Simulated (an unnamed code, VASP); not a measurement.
**Gd in VASP and in the unnamed code**

```
CELL_PARAMETERS angstrom
3.70731 0.00000 0.00000
-1.85366 3.21063 0.00000
0.00000 0.00000 5.89601
ATOMIC_POSITIONS crystal
Gd 0.66667 0.33333 0.75000
Gd 0.33333 0.66667 0.25000
```

Change from the starting cell: volume scaled by 1.06.

Alike in both runs: task single point; functional PBE; k mesh 8 × 8 × 5; occupations fermi-dirac, width 0.05 eV; collinear spin.

|  | VASP | unnamed code |
| --- | --- | --- |
| version | VASP 6.6.1 | unnamed code |
| potentials or method | VASP PAW PBE potentials, release 64 (Gd), cutoff 520 eV | all-electron LAPW, scalar-relativistic |

```csv
,VASP,unnamed code,unnamed code less VASP
gap on the k mesh at the Fermi level (eV),none,none,-
pressure (GPa),-1.4,-1.3,+0.06
"traceless stress, the component that is largest in VASP (GPa)",0.22,0.22,0.000
net moment per atom (μB),7.63,7.63,-0.004
size of the moment on the site where the two differ most (μB),6.98,7.47,+0.491
```

Site moments also hang on the region over which each program counts them. A gap of «none» marks a metal or a gap that the smearing closes. The unnamed code ran all-electron here, and VASP with PAW potentials.

Neither program's run includes spin-orbit coupling. Noted on the unnamed code's run: the open f shell may have settled in a state that isn't the lowest.

How long it took:

- unnamed code: 51 s of wall time on 2 threads of an Intel Xeon at 2.5 GHz (Skylake/Cascade Lake), started by `dft run input.yaml --threads 2 --pin off --max-ram 6144MiB --backend cpu --events-out ev --progress --plain --runs-dir out`.

Each run was timed once on a shared host, so it is rough. A run may also have computed things that aren't shown. The unnamed code was a development build.
